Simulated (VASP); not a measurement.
Set up this calculation in VASP 6.6.1, as the native input.

| Property | Result |
| --- | --- |
| Task | single point |
| Functional | RPBE |
| Potentials or basis | VASP PAW PBE potentials, release 64 (Zn, Se) |
| Cutoff | 500 eV |
| k mesh | 6 × 6 × 6 |
| Occupations | gaussian, width 0.1 eV |
| Spin | no spin polarisation |
| Dipole correction | no |
| Further INCAR settings | ALGO = Normal; EDIFF = 1e-06; NBANDS = 16 |

The structure of ZnSe lies in POSCAR:

```
ZnSe
1.0
    0.0000000000      2.8324425400      2.8324425400
    2.8324425400      0.0000000000      2.8324425400
    2.8324425400      2.8324425400      0.0000000000
Zn Se
1 1
Direct
    0.0000000000      0.0000000000      0.0000000000
    0.2500000000      0.2500000000      0.2500000000
```

One way to write it, as run:

INCAR

```
SYSTEM = ZnSe
ALGO     = Normal         ! electronic algorithm
EDIFF    = 1E-6           ! SCF threshold, eV
ENCUT    = 500            ! plane-wave cutoff, eV
GGA      = RP             ! functional
GGA_COMPAT= .FALSE.      
ISIF     = 2              ! what is computed and relaxed
ISMEAR   = 0              ! smearing method
LASPH    = .TRUE.         ! aspherical terms in the spheres
LCHARG   = .FALSE.        ! write CHGCAR
LREAL    = .FALSE.        ! projectors in reciprocal space
LWAVE    = .FALSE.        ! write WAVECAR
NBANDS   = 16             ! bands
NELM     = 120            ! most SCF steps
PREC     = Accurate       ! precision mode
SIGMA    = 0.1            ! smearing width, eV
```

KPOINTS

```
k-points
0
G
  6 6 6
  0 0 0
```

Potentials or basis: VASP PAW PBE potentials, release 64 (Zn, Se).

The run is started by

```bash
$ cat potpaw_PBE.64/Zn/POTCAR potpaw_PBE.64/Se/POTCAR > POTCAR
$ mpirun -np 1 vasp_std > vasp.out
```

It gave:

The pressure is 4.7 GPa. The band gap on the k mesh is 1.46 eV.

Caveat: the cell stands under pressure; the PAW data sets were made with another functional, which shifts forces and pressure a little.

Wall time 13 s on 1 thread of Intel Xeon 8481C (shared host), peak memory 0.17 GiB.
